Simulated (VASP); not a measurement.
ZnS: single point with PBE

Crystal: ZnS.

```xyz
2
Lattice="0.0000 2.7020 2.7020 2.7020 0.0000 2.7020 2.7020 2.7020 0.0000" Properties=species:S:1:pos:R:3 pbc="T T T"
Zn    1.3510    1.3510    1.3510
S     0.0000    0.0000    0.0000
```

| Property | Result |
| --- | --- |
| Program | VASP 6.6.1 |
| Task | single point |
| Functional | PBE |
| Potentials or basis | VASP PAW PBE potentials, release 64 (Zn, S) |
| Cutoff | 500 eV |
| k mesh | 8 × 8 × 8 |
| Occupations | gaussian, width 0.02 eV |
| Spin | no spin polarisation |

```yaml
Pressure: 1.8 GPa
Band_gap_on_the_k_mesh: 2.11 eV
```

Levels at points of the mesh, in eV from the valence-band top:
```
           k point  band 5  band 6  band 7  band 8  band 9  band 10  band 11  band 12  band 13  band 14
(0.00, 0.00, 0.00)   -5.84   -5.84    0.00    0.00    0.00     2.11     6.40     6.40     6.40    11.76
(0.50, 0.00, 0.00)   -5.81   -5.64   -5.29   -0.87   -0.87     3.31     6.93     6.93     8.88    12.17
(0.50, 0.50, 0.00)   -5.77   -5.62   -4.56   -2.22   -2.22     3.41     4.07    10.98    11.97    11.97
```

Run time: 30 s on 1 thread of Intel Xeon 8481C (shared host), peak memory 0.16 GiB.
